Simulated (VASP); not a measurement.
Input of a VASP 6.6.1 run:

The input INCAR:

```
SYSTEM = MoSeS
ALGO = Normal
DIPOL = 0.5 0.5 0.619
EDIFF = 1E-6
ENCUT = 400
GGA = PS
GGA_COMPAT = .False.
IDIPOL = 3
ISIF = 2
ISMEAR = 0
IVDW = 13
LASPH = .True.
LCHARG = .True.
LDIPOL = .True.
LELF = .True.
LREAL = .False.
LVACPOTAV = .True.
LVHAR = .True.
LWAVE = .False.
NBANDS = 20
NELM = 120
NELMDL = -8
PREC = Accurate
SIGMA = 0.04
```

Contents of KPOINTS:

```
k-points
0
Gamma
  12 12 1
  0 0 0
```

The input POSCAR:

```
MoSeS
1.0
    3.1552996899      0.0000000000      0.0000000000
   -1.5776498450      2.7325696880      0.0000000000
    0.0000000000      0.0000000000     24.5200000000
S Mo Se
1 1 1
Direct
    0.3333333333      0.6666666667      0.5543546285
    0.0000000000      0.0000000000      0.6170065766
    0.3333333333      0.6666666667      0.6868641734
```

Potentials or basis: VASP PAW PBE potentials, release 64 (S, Mo_sv, Se).

Launch:

```sh
$ cat potpaw_PBE.64/S/POTCAR potpaw_PBE.64/Mo_sv/POTCAR potpaw_PBE.64/Se/POTCAR > POTCAR
$ mpirun -np 1 vasp_std > vasp.out
```

Q: Estimate the largest force.

A: 0.051 eV/Å.

Q: Estimate the dispersion energy per atom.

A: -0.184 eV.

Q: What does it give for the band gap on the k mesh?

A: 1.69 eV, indirect (least direct gap 1.88 eV).

Forces on the atoms (eV/Å):
```
S    0.000  0.000 -0.045
Mo   0.000  0.000 -0.006
Se   0.000  0.000  0.051
```

Caveat: the PAW data sets were made with another functional, which shifts forces and pressure a little.

Cost: the PBEsol+D4 single point behind this (3 atoms in its input) needed 41 s of wall time on one MPI rank of Intel Xeon 6975P-C (Granite Rapids). The host was shared with other jobs.
